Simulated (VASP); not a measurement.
# H10SO4 in VASP: further runs

H10SO4 is run at these levels: PBE+D3(BJ); tasks: single point, molecular dynamics.

Program: VASP 6.6.1. These are calculated values, not measurements. Logs are shortened: lines on timing, memory, paths and dates and some standing lists are left out, and cuts for length are marked.

## Step 1: The cell of the first run

The cell holds a disordered packing, 15 atoms: a = 6.162 Å, b = 6.162 Å, c = 6.162 Å, α = 90.00°, β = 90.00°, γ = 90.00°.

## Step 2: Single point, PBE+D3(BJ)

INCAR

```
SYSTEM = H10SO4
PREC = Accurate ; ENCUT = 520
EDIFF = 1E-6 ; ISMEAR = -1
SIGMA = 0.05 ; LREAL = .FALSE.
LASPH = .TRUE. ; NELM = 120
ALGO = Normal ; ISIF = 2
LWAVE = .FALSE. ; LCHARG = .FALSE.
GGA = PE ; IVDW = 12
NBANDS = 33 ; GGA_COMPAT = .FALSE.
```

KPOINTS

```
Automatic mesh
0
G
  1 1 1
  0 0 0
```

POSCAR

```
H10SO4
1.0
    6.1622400000      0.0000000000      0.0000000000
    0.0000000000      6.1622400000      0.0000000000
    0.0000000000      0.0000000000      6.1622400000
O H S
4 10 1
Direct
    0.7508957782      0.2343952848      0.3104552890
    0.7876356650      0.9753596095      0.7117054837
    0.4680927715     -0.0584527704      1.0572454173
    0.4496579166      0.5955788804      0.5082729657
    0.7645596407      0.1794315054      0.4611959288
    0.6437756400      0.3542218414      0.3442417043
    0.6776107390      0.9776801942      0.8304447733
    0.7659227813      0.8268584151      0.6354345173
    0.5244359194      0.0361556836      1.1780456457
    0.3276243704      0.0103533780      1.0433543646
    0.3451180090      0.5067475463      0.6216246040
    0.3429759308      0.6773024095      0.4297625539
    0.0178993353      0.6104922885      0.8534234304
   -0.0130796593      0.3301234616      0.7158111336
    0.0968478995      0.4064755673      0.8987478579
```

Potentials or basis: VASP PAW PBE potentials, release 64 (O, H, S).

Started as:

```sh
> cat potpaw_PBE.64/O/POTCAR potpaw_PBE.64/H/POTCAR potpaw_PBE.64/S/POTCAR > POTCAR
> mpirun -np 1 vasp_gam > vasp.out
```

OUTCAR:

```text
SYSTEM = H10SO4
   PREC = Accurate
   ENCUT = 520
   EDIFF = 1E-6
   ISMEAR = -1
   LREAL = .FALSE.
   LASPH = .TRUE.
   NELM = 120
   ISIF = 2
   GGA = PE
   IVDW = 12
 IVDW          = 12

 ion  position               nearest neighbor table
   1  0.751  0.234  0.310-   5 0.99   6 1.01
   2  0.788  0.975  0.712-   7 1.00   8 1.04
   3  0.468  0.942  0.057-  10 0.97   9 1.01
   4  0.450  0.596  0.508-  12 0.96  11 1.10
   5  0.765  0.179  0.461-   1 0.99
   6  0.644  0.354  0.344-   1 1.01
   7  0.678  0.978  0.830-   2 1.00
   8  0.766  0.827  0.635-   2 1.04
   9  0.524  0.036  0.178-   3 1.01
  10  0.328  0.010  0.043-   3 0.97
  11  0.345  0.507  0.622-   4 1.10
  12  0.343  0.677  0.430-   4 0.96
  13  0.018  0.610  0.853-  15 1.38
  14  0.987  0.330  0.716-  15 1.40
  15  0.097  0.406  0.899-  13 1.38  14 1.40

  LATTYP: Found a simple cubic cell.
 ALAT       =     6.1622400000

  Lattice vectors:

 A1 = (   6.1622400000,   0.0000000000,   0.0000000000)
 A2 = (   0.0000000000,   6.1622400000,   0.0000000000)
 A3 = (   0.0000000000,   0.0000000000,   6.1622400000)

Analysis of symmetry for initial positions (statically):
=====================================================================
 Subroutine PRICEL returns:
 Original cell was already a primitive cell.

 Routine SETGRP: Setting up the symmetry group for a
 simple cubic supercell.

 Subroutine GETGRP returns: Found  1 space group operations
 (whereof  1 operations were pure point group operations)
 out of a pool of 48 trial point group operations.

The static configuration has the point symmetry C_1 .

Analysis of symmetry for dynamics (positions and initial velocities):
=====================================================================
 Subroutine PRICEL returns:
 Original cell was already a primitive cell.

 Routine SETGRP: Setting up the symmetry group for a
 simple cubic supercell.

 Subroutine GETGRP returns: Found  1 space group operations
 (whereof  1 operations were pure point group operations)
 out of a pool of 48 trial point group operations.

The dynamic configuration has the point symmetry C_1 .

 Subroutine INISYM returns: Found  1 space group operations
 (whereof  1 operations are pure point group operations),
 and found     1 'primitive' translations

----------------------------------------------------------------------------------------

                                     Primitive cell

  volume of cell :     234.0000

  direct lattice vectors                    reciprocal lattice vectors
     6.162240000  0.000000000  0.000000000     0.162278652  0.000000000  0.000000000
     0.000000000  6.162240000  0.000000000     0.000000000  0.162278652  0.000000000
     0.000000000  0.000000000  6.162240000     0.000000000  0.000000000  0.162278652

  length of vectors
     6.162240000  6.162240000  6.162240000     0.162278652  0.162278652  0.162278652

  position of ions in fractional coordinates (direct lattice)
     0.750895778  0.234395285  0.310455289
     0.787635665  0.975359610  0.711705484
     0.468092771  0.941547230  0.057245417
     0.449657917  0.595578880  0.508272966
     0.764559641  0.179431505  0.461195929
     0.643775640  0.354221841  0.344241704
     0.677610739  0.977680194  0.830444773
     0.765922781  0.826858415  0.635434517
     0.524435919  0.036155684  0.178045646
     0.327624370  0.010353378  0.043354365
     0.345118009  0.506747546  0.621624604
     0.342975931  0.677302410  0.429762554
     0.017899335  0.610492288  0.853423430
     0.986920341  0.330123462  0.715811134
     0.096847899  0.406475567  0.898747858

  ion indices of the primitive-cell ions
   primitive index   ion index
                 1           1
                 2           2
                 3           3
                 4           4
                 5           5
                 6           6
                 7           7
                 8           8
                 9           9
                10          10
                11          11
                12          12
                13          13
                14          14
                15          15

----------------------------------------------------------------------------------------

 KPOINTS: Automatic mesh

Automatic generation of k-mesh.
 Grid dimensions read from file:
 generate k-points for:    1    1    1

 Generating k-lattice:

  Cartesian coordinates                     Fractional coordinates (reciprocal lattice)
     0.162278652  0.000000000  0.000000000     1.000000000  0.000000000  0.000000000
     0.000000000  0.162278652  0.000000000     0.000000000  1.000000000  0.000000000
     0.000000000  0.000000000  0.162278652     0.000000000  0.000000000  1.000000000

  Length of vectors
     0.162278652  0.162278652  0.162278652

  Shift w.r.t. Gamma in fractional coordinates (k-lattice)
     0.000000000  0.000000000  0.000000000

 Subroutine IBZKPT returns following result:
 ===========================================

 Found      1 irreducible k-points:

 Following reciprocal coordinates:
            Coordinates               Weight
  0.000000  0.000000  0.000000      1.000000
   k-points           NKPTS =      1   k-points in BZ     NKDIM =      1   number of bands    NBANDS=     33
   number of dos      NEDOS =    301   number of ions     NIONS =     15
   total plane-waves  NPLWV = 110592
   dimension x,y,z NGX =    48 NGY =   48 NGZ =   48
   dimension x,y,z NGXF=    96 NGYF=   96 NGZF=   96
   ions per type =               4  10   1
   NGX,Y,Z   is equivalent  to a cutoff of  12.95, 12.95, 12.95 a.u.
   NGXF,Y,Z  is equivalent  to a cutoff of  25.90, 25.90, 25.90 a.u.
 SYSTEM =  H10SO4
   PREC   = accura    normal or accurate (medium, high low for compatibility)
   ISTART =      0    job   : 0-new  1-cont  2-samecut
   ICHARG =      2    charge: 1-file 2-atom 10-const
   ISPIN  =      1    spin polarized calculation?
   LNONCOLLINEAR =      F non collinear calculations
   LSORBIT =      F    spin-orbit coupling
   LASPH  =      T    aspherical Exc in radial PAW
   ENCUT  =  520.0 eV  38.22 Ry    6.18 a.u.  11.46 11.46 11.46*2*pi/ulx,y,z
   NELM   =    120;   NELMIN=  2; NELMDL= -5     # of ELM steps
   EDIFF  = 0.1E-05   stopping-criterion for ELM
   LREAL  =      F    real-space projection
[... 7 lines left out ...]
   TEBEG  =    0.0;   TEEND  =   0.0 temperature during run
   PSTRESS=    0.0 pullay stress
   NELECT =      40.0000    total number of electrons
   NUPDOWN=      -1.0000    fix difference up-down
   EMIN   =  10.00;   EMAX   =-10.00  energy-range for DOS
   EFERMI =   0.00;   METHOD = LEGACY
   ISMEAR =    -1;   SIGMA  =   0.05  broadening in eV -4-tet -1-fermi 0-gaus
   EFERMI_NEDOS =   21; number of points for ismear=-14 and -15
   IALGO  =     38    algorithm
   IMIX   =      4    mixing-type and parameters
     AMIX     =   0.40;   BMIX     =  1.00
     AMIX_MAG =   1.60;   BMIX_MAG =  1.00
  volume/ion in A,a.u.               =      15.60       105.27
  Fermi-wavevector in a.u.,A,eV,Ry     =   0.908565  1.716940 11.231489  0.825491
  Thomas-Fermi vector in A             =   2.032507
   LORBIT       =      0    0 simple, 1 ext, 2 COOP (PROOUT), +10 PAW based schemes
   GGA     = PE    functional components
   LHFCALC =     F    Hartree Fock is set to
   AEXX    =    0.0000 exact exchange contribution
   IVDW    =    12    specifies the selected vdW correction
   LEPSILON=     F    determine dielectric tensor
   LRPA    =     F    only Hartree local field effects (RPA)
 non-spin polarized calculation
  energy-cutoff  :      520.00
  volume of cell :      234.00
 maximum number of plane-waves:      3178
 NGX is ok and might be reduce to    48
   NGX = 23   NGY = 23   NGZ = 23

 number of electron      39.9999996 magnetization

 Free energy of the ion-electron system (eV)
  ---------------------------------------------------
  ext. energy  EPLUGINS =         0.00000000
  ---------------------------------------------------
  free energy    TOTEN  =       -68.96237063 eV

  energy without entropy =      -68.96237063  energy(sigma->0) =      -68.96237063

 E-fermi :  -2.5707     XC(G=0):  -5.6934

 val. band max:       -3.8466796199   @ k =   0.0000   0.0000   0.0000
 cond. band min:       0.0745240226   @ k =   0.0000   0.0000   0.0000
 fundamental gap:      3.9212036425
 Fermi energy:        -2.5706946318

 k-point     1 :       0.0000    0.0000    0.0000
  band No.  band energies     occupation
      1     -22.8140      2.00000
      2     -22.3267      2.00000
      3     -22.1850      2.00000
      4     -22.0386      2.00000
      5     -15.9287      2.00000
      6     -10.1518      2.00000
      7      -9.9597      2.00000
      8      -9.7992      2.00000
      9      -9.4879      2.00000
     10      -8.1839      2.00000
     11      -7.4450      2.00000
     12      -7.1986      2.00000
     13      -6.9937      2.00000
     14      -6.6304      2.00000
     15      -6.3192      2.00000
     16      -4.9152      2.00000
     17      -4.7697      2.00000
     18      -4.6340      2.00000
     19      -4.4415      2.00000
     20      -3.8467      2.00000
     21       0.0745      0.00000
     22       1.4761      0.00000
     23       3.1020      0.00000
     24       3.4282      0.00000
     25       3.7478      0.00000
     26       4.4547      0.00000
     27       4.7365      0.00000
     28       4.7764      0.00000
     29       5.0911      0.00000
     30       5.6057      0.00000
     31       5.9596      0.00000
     32       6.1332      0.00000
 [bands above 32 left out]

------------------------ aborting loop because EDIFF is reached ----------------------------------------

 Edisp (eV)   -0.42212

 E8    (eV) :    -0.0944

  FORCE on cell =-STRESS in cart. coord.  units (eV):
  Direction    XX          YY          ZZ          XY          YZ          ZX
  --------------------------------------------------------------------------------------
  -------------------------------------------------------------------------------------
  Total      -2.76652    -5.10072    -4.70421    -1.05540    -1.15979     1.90881
  in kB     -18.94212   -34.92415   -32.20933    -7.22625    -7.94096    13.06945
  external pressure =      -28.69 kB  Pullay stress =        0.00 kB

 VOLUME and BASIS-vectors are now :
 -----------------------------------------------------------------------------
  energy-cutoff  :      520.00
  volume of cell :      234.00
      direct lattice vectors                 reciprocal lattice vectors
     6.162240000  0.000000000  0.000000000     0.162278652  0.000000000  0.000000000
     0.000000000  6.162240000  0.000000000     0.000000000  0.162278652  0.000000000
     0.000000000  0.000000000  6.162240000     0.000000000  0.000000000  0.162278652

 POSITION                                       TOTAL-FORCE (eV/Angst)
 -----------------------------------------------------------------------------------
      4.62720      1.44440      1.91310        -1.320515      0.930073      1.153617
      4.85360      6.01040      4.38570        -0.240972     -2.000862     -0.901329
      2.88450      5.80204      0.35276         0.213012      0.807885      1.060245
      2.77090      3.67010      3.13210        -1.368206     -2.235327      2.360882
      4.71140      1.10570      2.84200         0.197718     -0.536077     -0.291369
      3.96710      2.18280      2.12130         0.730221     -0.476241     -0.585098
      4.17560      6.02470      5.11740         0.122133     -0.207296     -0.293018
      4.71980      5.09530      3.91570        -0.084001      2.177744      1.155866
      3.23170      0.22280      1.09716         0.639542     -0.552963     -0.601036
      2.01890      0.06380      0.26716        -0.556370     -0.113928     -0.548396
      2.12670      3.12270      3.83060         1.904744      1.593512     -1.683656
      2.11350      4.17370      2.64830        -0.334909      0.502237     -0.609095
      0.11030      3.76200      5.25900         0.293387     -0.405175      0.333413
      6.08164      2.03430      4.41100         0.472317      0.090170      0.939223
      0.59680      2.50480      5.53830        -0.668102      0.426250     -1.490250
 -----------------------------------------------------------------------------------
    total drift:                                0.000609     -0.000588     -0.000291

  FREE ENERGIE OF THE ION-ELECTRON SYSTEM (eV)
  ---------------------------------------------------
  free  energy   TOTEN  =       -69.3844859318 eV

  energy  without entropy=      -69.3844859318  energy(sigma->0) =      -69.38448593
```

It took 21 s on 1 thread of Intel Xeon 8259CL, shared host; peak memory 0.31 GiB.

Results:

* Free energy: -69.3845 eV
* Pressure: -2.9 GPa
* Largest force: 3.527 eV/Å
* Dispersion energy per atom: -0.028 eV

Forces on the atoms (eV/Å):
```
O   -1.321  0.930  1.154
O   -0.241 -2.001 -0.901
O    0.213  0.808  1.060
O   -1.368 -2.235  2.361
H    0.198 -0.536 -0.291
H    0.730 -0.476 -0.585
H    0.122 -0.207 -0.293
H   -0.084  2.178  1.156
H    0.640 -0.553 -0.601
H   -0.556 -0.114 -0.548
H    1.905  1.594 -1.684
H   -0.335  0.502 -0.609
H    0.293 -0.405  0.333
H    0.472  0.090  0.939
S   -0.668  0.426 -1.490
```

Stress tensor (GPa, compression positive):
```
-1.89 -0.72  1.31
-0.72 -3.49 -0.79
 1.31 -0.79 -3.22
```

Caveat: the k points lie up to 1.02 Å⁻¹ apart, too coarse for converged energies, forces and pressures; the atoms stand as in a frame of molecular dynamics.

[end of part 1 of 2]
